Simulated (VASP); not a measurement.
# LiSm (P4/nmm) in VASP: single point with PBE

Aim: the single point of LiSm with PBE.

All numbers are computed with VASP 6.6.1; they aren't measurements. Logs are shortened: lines on timing, memory, paths and dates and some standing lists are left out, and cuts for length are marked.

## 1. The cell of the first run

Symmetry: P4/nmm, No. 129, tetragonal system. The conventional cell has a = 3.677 Å, b = 3.677 Å, c = 7.942 Å, α = 90.00°, β = 90.00°, γ = 90.00°. Within 3.9 Å of Li (site symmetry 4mm) lie 8 Li at 2.93 to 3.68 Å and 5 Sm at 3.35 to 3.47 Å. Sm (site symmetry 4mm) has 6 Li at 3.35 to 4.48 Å and 8 Sm at 3.51 to 3.68 Å within 4.5 Å.

## 2. Single point, PBE

INCAR

```
PREC     = Accurate       # precision mode
ENCUT    = 750            # plane-wave cutoff, eV
EDIFF    = 1E-6           # SCF threshold, eV
ISMEAR   = 0              # smearing method
SIGMA    = 0.2            # smearing width, eV
LREAL    = False          # projectors in reciprocal space
LASPH    = True           # aspherical terms in the spheres
NELM     = 200            # most SCF steps
ALGO     = Normal         # electronic algorithm
ISIF     = 2              # what is computed and relaxed
LWAVE    = False          # write WAVECAR
LCHARG   = True           # write CHGCAR
GGA      = PE             # functional
LELF     = True           # ELF
LVHAR    = True         
NBANDS   = 38             # bands
GGA_COMPAT= False        
LMAXMIX  = 6              # l up to which the mixer works
```

KPOINTS

```
Automatic mesh
0
Gamma
  6 4 4
```

POSCAR

```
LiSm
1.0
    3.6768939683      0.0000000000      0.0000000000
    0.0000000000      7.3537879366      0.0000000000
    0.0000000000      0.0000000000      7.9416882760
Li Sm
4 4
Direct
    1.0000000000      0.2500000000      0.5847258997
    0.0000000000      0.7500000000      0.5847258997
    0.5000000000      0.5000000000      0.4152741003
    0.5000000000      1.0000000000      0.4152741003
    0.0000000000      0.2500000000      0.1482832313
    0.0000000000      0.7500000000      0.1482832313
    0.5000000000      0.0000000000      0.8517167687
    0.5000000000      0.5000000000      0.8517167687
```

Potentials or basis: VASP PAW PBE potentials, release 64 (Li_sv, Sm_3), 4f in core.

The run is started by

```sh
$ cat potpaw_PBE.64/Li_sv/POTCAR potpaw_PBE.64/Sm_3/POTCAR > POTCAR
$ mpirun -np 1 vasp_std > vasp.out
```

OUTCAR:

```text
PREC = Accurate
   ENCUT = 750
   EDIFF = 1E-6
   ISMEAR = 0
   LREAL = False
   LASPH = True
   NELM = 200
   ISIF = 2
   GGA = PE

 ion  position               nearest neighbor table
   1  0.000  0.250  0.585-
   2  0.000  0.750  0.585-
   3  0.500  0.500  0.415-
   4  0.500  0.000  0.415-
   5  0.000  0.250  0.148-   7 3.51   8 3.51   7 3.51   8 3.51   6 3.68   6 3.68
   6  0.000  0.750  0.148-   7 3.51   8 3.51   7 3.51   8 3.51   5 3.68   5 3.68
   7  0.500  0.000  0.852-   5 3.51   6 3.51   5 3.51   6 3.51   8 3.68   8 3.68
   8  0.500  0.500  0.852-   5 3.51   6 3.51   5 3.51   6 3.51   7 3.68   7 3.68

  LATTYP: Found a simple orthorhombic cell.
 ALAT       =     3.6768939683
 B/A-ratio  =     2.0000000000
 C/A-ratio  =     2.1598904794

  Lattice vectors:

 A1 = (   3.6768939683,   0.0000000000,   0.0000000000)
 A2 = (   0.0000000000,   7.3537879366,   0.0000000000)
 A3 = (   0.0000000000,   0.0000000000,   7.9416882760)

Analysis of symmetry for initial positions (statically):
=====================================================================
 Subroutine PRICEL returns following result:

  LATTYP: Found a simple tetragonal cell.
 ALAT       =     3.6768939683
 C/A-ratio  =     2.1598904794

  Lattice vectors:

 A1 = (   3.6768939683,   0.0000000000,   0.0000000000)
 A2 = (   0.0000000000,   3.6768939683,   0.0000000000)
 A3 = (   0.0000000000,   0.0000000000,   7.9416882760)

   2 primitive cells build up your supercell.

 Routine SETGRP: Setting up the symmetry group for a
 simple orthorhombic supercell.

 Subroutine GETGRP returns: Found  8 space group operations
 (whereof  4 operations were pure point group operations)
 out of a pool of  8 trial point group operations.

The static configuration has the point symmetry C_2v.
 The point group associated with its full space group is D_2h.

Analysis of symmetry for dynamics (positions and initial velocities):
=====================================================================
 Subroutine PRICEL returns following result:

  LATTYP: Found a simple tetragonal cell.
 ALAT       =     3.6768939683
 C/A-ratio  =     2.1598904794

  Lattice vectors:

 A1 = (   3.6768939683,   0.0000000000,   0.0000000000)
 A2 = (   0.0000000000,   3.6768939683,   0.0000000000)
 A3 = (   0.0000000000,   0.0000000000,   7.9416882760)

   2 primitive cells build up your supercell.

 Routine SETGRP: Setting up the symmetry group for a
 simple orthorhombic supercell.

 Subroutine GETGRP returns: Found  8 space group operations
 (whereof  4 operations were pure point group operations)
 out of a pool of  8 trial point group operations.

The dynamic configuration has the point symmetry C_2v.
 The point group associated with its full space group is D_2h.

 Subroutine INISYM returns: Found  8 space group operations
 (whereof  4 operations are pure point group operations),
 and found     2 'primitive' translations

----------------------------------------------------------------------------------------

                                     Primitive cell

  volume of cell :     107.3680

  direct lattice vectors                    reciprocal lattice vectors
     3.676893968  0.000000000  0.000000000     0.271968680  0.000000000  0.000000000
     0.000000000  3.676893968  0.000000000     0.000000000  0.271968680  0.000000000
     0.000000000  0.000000000  7.941688276     0.000000000  0.000000000  0.125917811

  length of vectors
     3.676893968  3.676893968  7.941688276     0.271968680  0.271968680  0.125917811

  position of ions in fractional coordinates (direct lattice)
     0.000000000  0.500000000  0.584725900
     0.500000000  0.000000000  0.415274100
     0.000000000  0.500000000  0.148283231
     0.500000000  0.000000000  0.851716769

  ion indices of the primitive-cell ions
   primitive index   ion index
                 1           1
                 2           3
                 3           5
                 4           7

----------------------------------------------------------------------------------------

 KPOINTS: Automatic mesh

Automatic generation of k-mesh.
 Grid dimensions read from file:
 generate k-points for:    6    4    4

 Generating k-lattice:

  Cartesian coordinates                     Fractional coordinates (reciprocal lattice)
     0.045328113  0.000000000  0.000000000     0.166666667  0.000000000  0.000000000
     0.000000000  0.033996085  0.000000000     0.000000000  0.250000000  0.000000000
     0.000000000  0.000000000  0.031479453     0.000000000  0.000000000  0.250000000

  Length of vectors
     0.045328113  0.033996085  0.031479453

  Shift w.r.t. Gamma in fractional coordinates (k-lattice)
     0.000000000  0.000000000  0.000000000

 Subroutine IBZKPT returns following result:
 ===========================================

 Found     36 irreducible k-points:

 Following reciprocal coordinates:
            Coordinates               Weight
  0.000000  0.000000  0.000000      1.000000
  0.166667  0.000000  0.000000      2.000000
  0.333333  0.000000  0.000000      2.000000
  0.500000  0.000000  0.000000      1.000000
  0.000000  0.250000  0.000000      2.000000
  0.166667  0.250000  0.000000      4.000000
[... 16 lines left out ...]
  0.333333  0.500000  0.250000      4.000000
  0.500000  0.500000  0.250000      2.000000
 [... further k-points ...]
   k-points           NKPTS =     36   k-points in BZ     NKDIM =     36   number of bands    NBANDS=     38
   number of dos      NEDOS =    301   number of ions     NIONS =      8
   total plane-waves  NPLWV = 181440
   dimension x,y,z NGX =    36 NGY =   70 NGZ =   72
   dimension x,y,z NGXF=    72 NGYF=  140 NGZF=  144
   ions per type =               4   4
   NGX,Y,Z   is equivalent  to a cutoff of  16.28, 15.82, 15.07 a.u.
   NGXF,Y,Z  is equivalent  to a cutoff of  32.55, 31.65, 30.14 a.u.
 SYSTEM =  unknown system
   PREC   = accura    normal or accurate (medium, high low for compatibility)
   ISTART =      0    job   : 0-new  1-cont  2-samecut
   ICHARG =      2    charge: 1-file 2-atom 10-const
   ISPIN  =      1    spin polarized calculation?
   LNONCOLLINEAR =      F non collinear calculations
   LSORBIT =      F    spin-orbit coupling
   LASPH  =      T    aspherical Exc in radial PAW
   ENCUT  =  750.0 eV  55.12 Ry    7.42 a.u.   8.21 16.42 17.73*2*pi/ulx,y,z
   NELM   =    200;   NELMIN=  2; NELMDL= -5     # of ELM steps
   EDIFF  = 0.1E-05   stopping-criterion for ELM
   LREAL  =      F    real-space projection
   EDIFFG = 0.1E-04   stopping-criterion for IOM
   NSW    =      0    number of steps for IOM
   IBRION =     -1    ionic relax: 0-MD 1-quasi-New 2-CG
   NFREE  =      0    steps in history (QN), initial steepest desc. (CG)
   ISIF   =      2    stress and relaxation
   ISYM   =      2    0-nonsym 1-usesym 2-fastsym
   POTIM  = 0.5000    time-step for ionic-motion
   TEBEG  =    0.0;   TEEND  =   0.0 temperature during run
   PSTRESS=    0.0 pullay stress
   NELECT =      56.0000    total number of electrons
   NUPDOWN=      -1.0000    fix difference up-down
   EMIN   =  10.00;   EMAX   =-10.00  energy-range for DOS
   EFERMI =   0.00;   METHOD = LEGACY
   ISMEAR =     0;   SIGMA  =   0.20  broadening in eV -4-tet -1-fermi 0-gaus
   EFERMI_NEDOS =   21; number of points for ismear=-14 and -15
   IALGO  =     38    algorithm
   IMIX   =      4    mixing-type and parameters
     AMIX     =   0.40;   BMIX     =  1.00
     AMIX_MAG =   1.60;   BMIX_MAG =  1.00
  volume/ion in A,a.u.               =      26.84       181.14
  Fermi-wavevector in a.u.,A,eV,Ry     =   1.045930  1.976521 14.884351  1.093969
  Thomas-Fermi vector in A             =   2.180746
   LORBIT       =      0    0 simple, 1 ext, 2 COOP (PROOUT), +10 PAW based schemes
   GGA     = PE    functional components
   LHFCALC =     F    Hartree Fock is set to
   AEXX    =    0.0000 exact exchange contribution
   IVDW    =     0    specifies the selected vdW correction
   LEPSILON=     F    determine dielectric tensor
   LRPA    =     F    only Hartree local field effects (RPA)
 non-spin polarized calculation
 Gauss-broadening in eV      SIGMA  =   0.20
  energy-cutoff  :      750.00
  volume of cell :      214.74
 maximum number of plane-waves:     10072
 NGX is ok and might be reduce to    36

 number of electron      55.9999996 magnetization

 Free energy of the ion-electron system (eV)
  ---------------------------------------------------
  ext. energy  EPLUGINS =         0.00000000
  ---------------------------------------------------
  free energy    TOTEN  =       -25.85394519 eV

  energy without entropy =      -25.70740670  energy(sigma->0) =      -25.78067594

 E-fermi :   2.1459     XC(G=0):  -8.7771

 val. band max:        2.1314489260   @ k =   0.0000   0.2500   0.2500
 cond. band min:       2.1474774198   @ k =   0.1667   0.5000   0.2500
 fundamental gap:      0.0160284938
 Fermi energy:         2.1458882594

 k-point     1 :       0.0000    0.0000    0.0000
  band No.  band energies     occupation
      1     -44.1411      2.00000
      2     -44.1305      2.00000
      3     -44.1305      2.00000
      4     -44.1213      2.00000
      5     -38.9568      2.00000
      6     -38.8855      2.00000
[... 30 lines left out ...]
     37       4.1150      0.00000
     38       4.1163      0.00000

 k-point     2 :       0.1667    0.0000    0.0000
  band No.  band energies     occupation
      1     -44.1396      2.00000
      2     -44.1303      2.00000
      3     -44.1303      2.00000
      4     -44.1224      2.00000
      5     -38.9443      2.00000
      6     -38.8791      2.00000
[... 30 lines left out ...]
     37       3.9702      0.00000
     38       4.2146      0.00000

 k-point     3 :       0.3333    0.0000    0.0000
  band No.  band energies     occupation
      1     -44.1357      2.00000
      2     -44.1300      2.00000
      3     -44.1300      2.00000
      4     -44.1257      2.00000
      5     -38.9148      2.00000
      6     -38.8692      2.00000
[... 30 lines left out ...]
     37       4.1661      0.00000
     38       4.2605      0.00000

 k-point     4 :       0.5000    0.0000    0.0000
  band No.  band energies     occupation
      1     -44.1305      2.00000
      2     -44.1305      2.00000
      3     -44.1299      2.00000
      4     -44.1299      2.00000
      5     -38.8855      2.00000
      6     -38.8855      2.00000
[... 30 lines left out ...]
     37       3.9593      0.00000
     38       3.9593      0.00000
[... 703 lines left out ...]
      4     -44.1246      2.00000
      5     -38.9200      2.00000
      6     -38.9200      2.00000
[... 30 lines left out ...]
     37       4.3492      0.00000
     38       4.3506      0.00000

 k-point    23 :       0.3333    0.5000    0.2500
  band No.  band energies     occupation
      1     -44.1339      2.00000
      2     -44.1339      2.00000
      3     -44.1268      2.00000
      4     -44.1268      2.00000
      5     -38.8953      2.00000
      6     -38.8953      2.00000
[... 30 lines left out ...]
     37       4.3076      0.00000
     38       4.3227      0.00000

 k-point    24 :       0.5000    0.5000    0.2500
  band No.  band energies     occupation
      1     -44.1302      2.00000
      2     -44.1302      2.00000
      3     -44.1302      2.00000
      4     -44.1302      2.00000
      5     -38.8727      2.00000
      6     -38.8727      2.00000
[... 30 lines left out ...]
     37       4.2965      0.00000
     38       4.2965      0.00000

 [... further k-points ...]

------------------------ aborting loop because EDIFF is reached ----------------------------------------

  FORCE on cell =-STRESS in cart. coord.  units (eV):
  Direction    XX          YY          ZZ          XY          YZ          ZX
  --------------------------------------------------------------------------------------
  -------------------------------------------------------------------------------------
  Total       -0.1076381      0.3315865      0.2688868      0.0000000      0.0000000      0.0000000
  in kB       -0.8031038      2.4740152      2.0062033      0.0000000      0.0000000      0.0000000
  external PRESSURE =       1.2257049 kB  Pullay stress =       0.0000000 kB

 VOLUME and BASIS-vectors are now :
 -----------------------------------------------------------------------------
  energy-cutoff  :      750.00
  volume of cell :      214.74
      direct lattice vectors                 reciprocal lattice vectors
     3.676893968  0.000000000  0.000000000     0.271968680  0.000000000  0.000000000
     0.000000000  7.353787937  0.000000000     0.000000000  0.135984340  0.000000000
     0.000000000  0.000000000  7.941688276     0.000000000  0.000000000  0.125917811

 POSITION                                       TOTAL-FORCE (eV/Angst)
 -----------------------------------------------------------------------------------
      0.00000      1.83845      4.64371         0.000000     -0.000000     -0.011041
      0.00000      5.51534      4.64371         0.000000      0.000000     -0.011041
      1.83845      3.67689      3.29798         0.000000      0.000000      0.011041
      1.83845      0.00000      3.29798         0.000000      0.000000      0.011041
      0.00000      1.83845      1.17762        -0.000000     -0.000000      0.032355
      0.00000      5.51534      1.17762        -0.000000     -0.000000      0.032355
      1.83845      0.00000      6.76407         0.000000      0.000000     -0.032355
      1.83845      3.67689      6.76407         0.000000      0.000000     -0.032355
 -----------------------------------------------------------------------------------
    total drift:                                0.000000      0.000000      0.000000

  FREE ENERGIE OF THE ION-ELECTRON SYSTEM (eV)
  ---------------------------------------------------
  free  energy   TOTEN  =       -25.8539451886 eV

  energy  without entropy=      -25.7074066951  energy(sigma->0) =      -25.78067594
```

Run time: 5.9 min. Hardware: 1 thread of Intel Xeon Platinum 8488C (Sapphire Rapids), shared host; peak memory 0.67 GiB.

What came out:

```
Free energy            : -25.8539 eV
Pressure               : 0.1 GPa
Largest force          : 0.032 eV/Å
Band gap on the k mesh : zero (bands 28 and 29 overlap by 0.25 eV)
```

Forces on the atoms (eV/Å):
```
Li   0.000  0.000 -0.011
Li   0.000  0.000 -0.011
Li   0.000  0.000  0.011
Li   0.000  0.000  0.011
Sm   0.000  0.000  0.032
Sm   0.000  0.000  0.032
Sm   0.000  0.000 -0.032
Sm   0.000  0.000 -0.032
```

Stress tensor (GPa, compression positive):
```
-0.08  0.00  0.00
 0.00  0.25  0.00
 0.00  0.00  0.20
```

Levels at points of the mesh, in eV from the Fermi level:
```tsv
k point	band 26	band 27	band 28	band 29	band 30	band 31
(0.00, 0.00, 0.00)	-0.92	-0.92	-0.83	0.35	1.01	1.19
(0.50, 0.00, 0.00)	-0.93	-0.92	-0.92	1.19	1.19	1.23
(0.00, 0.50, 0.00)	-1.00	-0.16	-0.16	0.42	0.42	1.06
(0.50, 0.50, 0.00)	-0.56	-0.56	-0.56	0.15	0.15	0.15
(0.00, 0.00, 0.50)	-0.81	-0.04	-0.04	0.32	0.32	0.96
(0.50, 0.00, 0.50)	-0.41	-0.13	-0.13	-0.04	-0.04	0.32
(0.00, 0.50, 0.50)	-0.85	-0.11	-0.11	0.34	0.34	1.46
(0.50, 0.50, 0.50)	-0.73	-0.73	-0.73	0.17	0.17	0.17
```

Caveat: spin-orbit coupling is left out, which moves the levels of the heavy elements; the 4f electrons are frozen in the core, so they carry no moment and show no levels. Spin polarisation is off, so any magnetic state and its effect on volume and gap are missing.
